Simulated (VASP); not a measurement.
# Ga3BAs4 (R3m) in VASP: single point with PBE

Aim: the single point of Ga3BAs4 with PBE.

Program: VASP 6.6.1. These are calculated values, not measurements. Logs are shortened: lines on timing, memory, paths and dates and some standing lists are left out, and cuts for length are marked.

## 1. The cell of the first run

It takes space group R3m (No. 160, trigonal). The conventional cell has a = 8.198 Å, b = 8.198 Å, c = 10.189 Å, α = 90.00°, β = 90.00°, γ = 120.00°. Within 3.3 Å of Ga (site symmetry m) lie 4 As at 2.47 to 2.57 Å and 2 B at 2.86 to 3.15 Å. B (site symmetry 3m) has 3 As at 2.04 Å within 2.7 Å. Within 2.7 Å of As (site symmetry m) lie 1 B at 2.04 Å and 3 Ga at 2.53 to 2.57 Å. As (site symmetry 3m) has 3 Ga at 2.47 Å within 3.3 Å.

The cell was generated, and may not be a known phase.

## 2. Single point, PBE

The input, INCAR:

```
PREC = Accurate
ENCUT = 500
EDIFF = 1E-6
ISMEAR = 0
SIGMA = 0.2
LREAL = F
LASPH = T
NELM = 120
ALGO = Normal
ISIF = 2
LWAVE = F
LCHARG = F
GGA = PE
NBANDS = 41
GGA_COMPAT = F
```

The input, KPOINTS:

```
regular mesh
0
Gamma
  3 3 3
```

The input, POSCAR:

```
Ga3BAs4
1.0
    4.0992496857      2.3667029095      3.3964516323
   -4.0992496857      2.3667029095      3.3964516323
    0.0000000000     -4.7334058190      3.3964516323
Ga B As
3 1 4
Direct
    0.2438485216      0.6793448913      0.2438485216
    0.2438485216      0.2438485216      0.6793448913
    0.6793448913      0.2438485216      0.2438485216
    0.1553020095      0.1553020095      0.1553020095
   -0.0022825455      0.4276963452     -0.0022825455
   -0.0022825455     -0.0022825455      0.4276963452
    0.4276963452     -0.0022825455     -0.0022825455
    0.5216865918      0.5216865918      0.5216865918
```

Potentials or basis: VASP PAW PBE potentials, release 64 (Ga_d, B, As).

Launch:

```bash
cat potpaw_PBE.64/Ga_d/POTCAR potpaw_PBE.64/B/POTCAR potpaw_PBE.64/As/POTCAR > POTCAR
mpirun -np 1 vasp_std > vasp.out
```

OUTCAR:

```text
PREC = Accurate
   ENCUT = 500
   EDIFF = 1E-6
   ISMEAR = 0
   LREAL = F
   LASPH = T
   NELM = 120
   ISIF = 2
   GGA = PE

 ion  position               nearest neighbor table
   1  0.244  0.679  0.244-   8 2.47   5 2.53   7 2.57   6 2.57
   2  0.244  0.244  0.679-   8 2.47   6 2.53   7 2.57   5 2.57
   3  0.679  0.244  0.244-   8 2.47   7 2.53   5 2.57   6 2.57
   4  0.155  0.155  0.155-   6 2.04   5 2.04   7 2.04
   5  0.998  0.428  0.998-   4 2.04   1 2.53   3 2.57   2 2.57
   6  0.998  0.998  0.428-   4 2.04   2 2.53   3 2.57   1 2.57
   7  0.428  0.998  0.998-   4 2.04   3 2.53   1 2.57   2 2.57
   8  0.522  0.522  0.522-   2 2.47   1 2.47   3 2.47

  LATTYP: Found a trigonal (rhomboedric) cell.
 ALAT       =     5.8258917204
 COS(alpha) =     0.0098205187

  Lattice vectors:

 A1 = (   4.0992496857,   2.3667029095,   3.3964516323)
 A2 = (  -4.0992496857,   2.3667029095,   3.3964516323)
 A3 = (   0.0000000000,  -4.7334058190,   3.3964516323)

Analysis of symmetry for initial positions (statically):
=====================================================================
 Subroutine PRICEL returns:
 Original cell was already a primitive cell.

 Routine SETGRP: Setting up the symmetry group for a
 trigonal (rhombohedral) supercell.

 Subroutine GETGRP returns: Found  6 space group operations
 (whereof  6 operations were pure point group operations)
 out of a pool of 12 trial point group operations.

The static configuration has the point symmetry C_3v.

Analysis of symmetry for dynamics (positions and initial velocities):
=====================================================================
 Subroutine PRICEL returns:
 Original cell was already a primitive cell.

 Routine SETGRP: Setting up the symmetry group for a
 trigonal (rhombohedral) supercell.

 Subroutine GETGRP returns: Found  6 space group operations
 (whereof  6 operations were pure point group operations)
 out of a pool of 12 trial point group operations.

The dynamic configuration has the point symmetry C_3v.

 Subroutine INISYM returns: Found  6 space group operations
 (whereof  6 operations are pure point group operations),
 and found     1 'primitive' translations

----------------------------------------------------------------------------------------

                                     Primitive cell

  volume of cell :     197.7083

  direct lattice vectors                    reciprocal lattice vectors
     4.099249686  2.366702909  3.396451632     0.121973541  0.070421457  0.098141640
    -4.099249686  2.366702909  3.396451632    -0.121973541  0.070421457  0.098141640
     0.000000000 -4.733405819  3.396451632     0.000000000 -0.140842914  0.098141640

  length of vectors
     5.825891720  5.825891720  5.825891720     0.171663939  0.171663939  0.171663939

  position of ions in fractional coordinates (direct lattice)
     0.243848522  0.679344891  0.243848522
     0.243848522  0.243848522  0.679344891
     0.679344891  0.243848522  0.243848522
     0.155302009  0.155302009  0.155302009
     0.997717454  0.427696345  0.997717454
     0.997717454  0.997717454  0.427696345
     0.427696345  0.997717454  0.997717454
     0.521686592  0.521686592  0.521686592

  ion indices of the primitive-cell ions
   primitive index   ion index
                 1           1
                 2           2
                 3           3
                 4           4
                 5           5
                 6           6
                 7           7
                 8           8

----------------------------------------------------------------------------------------

 KPOINTS: regular mesh

Automatic generation of k-mesh.
 Grid dimensions read from file:
 generate k-points for:    3    3    3

 Generating k-lattice:

  Cartesian coordinates                     Fractional coordinates (reciprocal lattice)
     0.040657847  0.023473819  0.032713880     0.333333333 -0.000000000  0.000000000
    -0.040657847  0.023473819  0.032713880    -0.000000000  0.333333333  0.000000000
     0.000000000 -0.046947638  0.032713880     0.000000000  0.000000000  0.333333333

  Length of vectors
     0.057221313  0.057221313  0.057221313

  Shift w.r.t. Gamma in fractional coordinates (k-lattice)
     0.000000000  0.000000000  0.000000000

 Subroutine IBZKPT returns following result:
 ===========================================

 Found      6 irreducible k-points:

 Following reciprocal coordinates:
            Coordinates               Weight
  0.000000  0.000000  0.000000      1.000000
  0.333333 -0.000000 -0.000000      6.000000
  0.333333  0.333333 -0.000000      6.000000
 -0.333333  0.333333  0.000000      6.000000
  0.333333  0.333333  0.333333      2.000000
 -0.333333  0.333333  0.333333      6.000000
   k-points           NKPTS =      6   k-points in BZ     NKDIM =      6   number of bands    NBANDS=     41
   number of dos      NEDOS =    301   number of ions     NIONS =      8
   total plane-waves  NPLWV =  74088
   dimension x,y,z NGX =    42 NGY =   42 NGZ =   42
   dimension x,y,z NGXF=    84 NGYF=   84 NGZF=   84
   ions per type =               3   1   4
   NGX,Y,Z   is equivalent  to a cutoff of  11.98, 11.98, 11.98 a.u.
   NGXF,Y,Z  is equivalent  to a cutoff of  23.97, 23.97, 23.97 a.u.
 SYSTEM =  unknown system
   PREC   = accura    normal or accurate (medium, high low for compatibility)
   ISTART =      0    job   : 0-new  1-cont  2-samecut
   ICHARG =      2    charge: 1-file 2-atom 10-const
   ISPIN  =      1    spin polarized calculation?
   LNONCOLLINEAR =      F non collinear calculations
   LSORBIT =      F    spin-orbit coupling
   LASPH  =      T    aspherical Exc in radial PAW
   ENCUT  =  500.0 eV  36.75 Ry    6.06 a.u.  10.62 10.62 10.62*2*pi/ulx,y,z
   NELM   =    120;   NELMIN=  2; NELMDL= -5     # of ELM steps
   EDIFF  = 0.1E-05   stopping-criterion for ELM
   LREAL  =      F    real-space projection
   EDIFFG = 0.1E-04   stopping-criterion for IOM
   NSW    =      0    number of steps for IOM
   IBRION =     -1    ionic relax: 0-MD 1-quasi-New 2-CG
   NFREE  =      0    steps in history (QN), initial steepest desc. (CG)
   ISIF   =      2    stress and relaxation
   ISYM   =      2    0-nonsym 1-usesym 2-fastsym
   POTIM  = 0.5000    time-step for ionic-motion
   TEBEG  =    0.0;   TEEND  =   0.0 temperature during run
   PSTRESS=    0.0 pullay stress
   NELECT =      62.0000    total number of electrons
   NUPDOWN=      -1.0000    fix difference up-down
   EMIN   =  10.00;   EMAX   =-10.00  energy-range for DOS
   EFERMI =   0.00;   METHOD = LEGACY
   ISMEAR =     0;   SIGMA  =   0.20  broadening in eV -4-tet -1-fermi 0-gaus
   EFERMI_NEDOS =   21; number of points for ismear=-14 and -15
   IALGO  =     38    algorithm
   IMIX   =      4    mixing-type and parameters
     AMIX     =   0.40;   BMIX     =  1.00
     AMIX_MAG =   1.60;   BMIX_MAG =  1.00
  volume/ion in A,a.u.               =      24.71       166.78
  Fermi-wavevector in a.u.,A,eV,Ry     =   1.112236  2.101822 16.831358  1.237070
  Thomas-Fermi vector in A             =   2.248808
   LORBIT       =      0    0 simple, 1 ext, 2 COOP (PROOUT), +10 PAW based schemes
   GGA     = PE    functional components
   LHFCALC =     F    Hartree Fock is set to
   AEXX    =    0.0000 exact exchange contribution
   IVDW    =     0    specifies the selected vdW correction
   LEPSILON=     F    determine dielectric tensor
   LRPA    =     F    only Hartree local field effects (RPA)
 non-spin polarized calculation
 Gauss-broadening in eV      SIGMA  =   0.20
  energy-cutoff  :      500.00
  volume of cell :      197.71
 maximum number of plane-waves:      5034
 NGX is ok and might be reduce to    42

 number of electron      62.0000012 magnetization

 Free energy of the ion-electron system (eV)
  ---------------------------------------------------
  ext. energy  EPLUGINS =         0.00000000
  ---------------------------------------------------
  free energy    TOTEN  =       -33.67831158 eV

  energy without entropy =      -33.66880383  energy(sigma->0) =      -33.67355771

 E-fermi :   2.6394     XC(G=0):  -8.7752

 val. band max:        2.4879381798   @ k =   0.0000   0.0000   0.0000
 cond. band min:       2.7904004661   @ k =   0.3333   0.3333   0.3333
 fundamental gap:      0.3024622863
 Fermi energy:         2.6394223552

 k-point     1 :       0.0000    0.0000    0.0000
  band No.  band energies     occupation
      1     -12.3126      2.00000
      2     -12.3097      2.00000
      3     -12.3097      2.00000
      4     -12.2599      2.00000
      5     -12.2320      2.00000
      6     -12.2316      2.00000
[... 33 lines left out ...]
     40       7.9597      0.00000
     41       7.9597      0.00000

 k-point     2 :       0.3333   -0.0000   -0.0000
  band No.  band energies     occupation
      1     -12.3084      2.00000
      2     -12.3040      2.00000
      3     -12.2969      2.00000
      4     -12.2608      2.00000
      5     -12.2489      2.00000
      6     -12.2324      2.00000
[... 33 lines left out ...]
     40       7.5850      0.00000
     41       8.2845      0.00000

 k-point     3 :       0.3333    0.3333   -0.0000
  band No.  band energies     occupation
      1     -12.3059      2.00000
      2     -12.2995      2.00000
      3     -12.2909      2.00000
      4     -12.2698      2.00000
      5     -12.2519      2.00000
      6     -12.2342      2.00000
[... 33 lines left out ...]
     40       7.5902      0.00000
     41       8.0888      0.00000

 k-point     4 :      -0.3333    0.3333    0.0000
  band No.  band energies     occupation
      1     -12.3058      2.00000
      2     -12.2974      2.00000
      3     -12.2872      2.00000
      4     -12.2688      2.00000
      5     -12.2576      2.00000
      6     -12.2350      2.00000
[... 33 lines left out ...]
     40       7.9537      0.00000
     41       8.1628      0.00000

 k-point     5 :       0.3333    0.3333    0.3333
  band No.  band energies     occupation
      1     -12.3052      2.00000
      2     -12.2967      2.00000
      3     -12.2967      2.00000
      4     -12.2808      2.00000
      5     -12.2452      2.00000
      6     -12.2350      2.00000
[... 33 lines left out ...]
     40       7.7236      0.00000
     41       8.1794      0.00000

 k-point     6 :      -0.3333    0.3333    0.3333
  band No.  band energies     occupation
      1     -12.3037      2.00000
      2     -12.2959      2.00000
      3     -12.2872      2.00000
      4     -12.2800      2.00000
      5     -12.2570      2.00000
      6     -12.2350      2.00000
[... 33 lines left out ...]
     40       7.4469      0.00000
     41       8.1213      0.00000

------------------------ aborting loop because EDIFF is reached ----------------------------------------

  FORCE on cell =-STRESS in cart. coord.  units (eV):
  Direction    XX          YY          ZZ          XY          YZ          ZX
  --------------------------------------------------------------------------------------
  -------------------------------------------------------------------------------------
  Total        1.2030589      1.2030589     -0.3118773      0.0000000     -0.0000000      0.0000000
  in kB        9.7492828      9.7492828     -2.5273744      0.0000000     -0.0000000      0.0000000
  external PRESSURE =       5.6570637 kB  Pullay stress =       0.0000000 kB

 VOLUME and BASIS-vectors are now :
 -----------------------------------------------------------------------------
  energy-cutoff  :      500.00
  volume of cell :      197.71
      direct lattice vectors                 reciprocal lattice vectors
     4.099249686  2.366702909  3.396451632     0.121973541  0.070421457  0.098141640
    -4.099249686  2.366702909  3.396451632    -0.121973541  0.070421457  0.098141640
     0.000000000 -4.733405819  3.396451632     0.000000000 -0.140842914  0.098141640

 POSITION                                       TOTAL-FORCE (eV/Angst)
 -----------------------------------------------------------------------------------
     -1.78521      1.03069      3.96380         0.043562     -0.025151      0.036640
      0.00000     -2.06138      3.96380        -0.000000      0.050301      0.036640
      1.78521      1.03069      3.96380        -0.043562     -0.025151      0.036640
      0.00000      0.00000      1.58243        -0.000000     -0.000000     -0.005222
      2.33666     -1.34907      8.23005        -0.083606      0.048270     -0.029478
      0.00000      2.69814      8.23005        -0.000000     -0.096540     -0.029478
     -2.33666     -1.34907      8.23005         0.083606      0.048270     -0.029478
      0.00000      0.00000      5.31565        -0.000000     -0.000000     -0.016265
 -----------------------------------------------------------------------------------
    total drift:                               -0.000000     -0.000013     -0.000199

  FREE ENERGIE OF THE ION-ELECTRON SYSTEM (eV)
  ---------------------------------------------------
  free  energy   TOTEN  =       -33.6783115844 eV

  energy  without entropy=      -33.6688038318  energy(sigma->0) =      -33.67355771
```

Wall time 65 s (1 thread of Intel Xeon (Emerald Rapids), shared host); peak memory 0.27 GiB.

What came out:

| Quantity | Value |
| --- | --- |
| Free energy | -33.6783 eV |
| Pressure | 0.6 GPa |
| Largest force | 0.101 eV/Å |
| Band gap on the k mesh | 0.30 eV (least direct gap 0.70 eV) |

Forces on the atoms (eV/Å):
```
Ga   0.044 -0.025  0.037
Ga   0.000  0.050  0.037
Ga  -0.044 -0.025  0.037
B    0.000  0.000 -0.005
As  -0.084  0.048 -0.029
As   0.000 -0.097 -0.029
As   0.084  0.048 -0.029
As   0.000  0.000 -0.016
```

Stress tensor (GPa, compression positive):
```
 0.97  0.00  0.00
 0.00  0.97  0.00
 0.00  0.00 -0.25
```

Levels at points of the mesh, in eV from the valence-band top:
```
           k point  band 29  band 30  band 31  band 32  band 33  band 34
(0.00, 0.00, 0.00)    -1.66     0.00     0.00     0.70     1.48     1.48
```

Caveat: semilocal functionals underestimate gaps, and a narrow one can read as zero. A k mesh can miss the band edges.
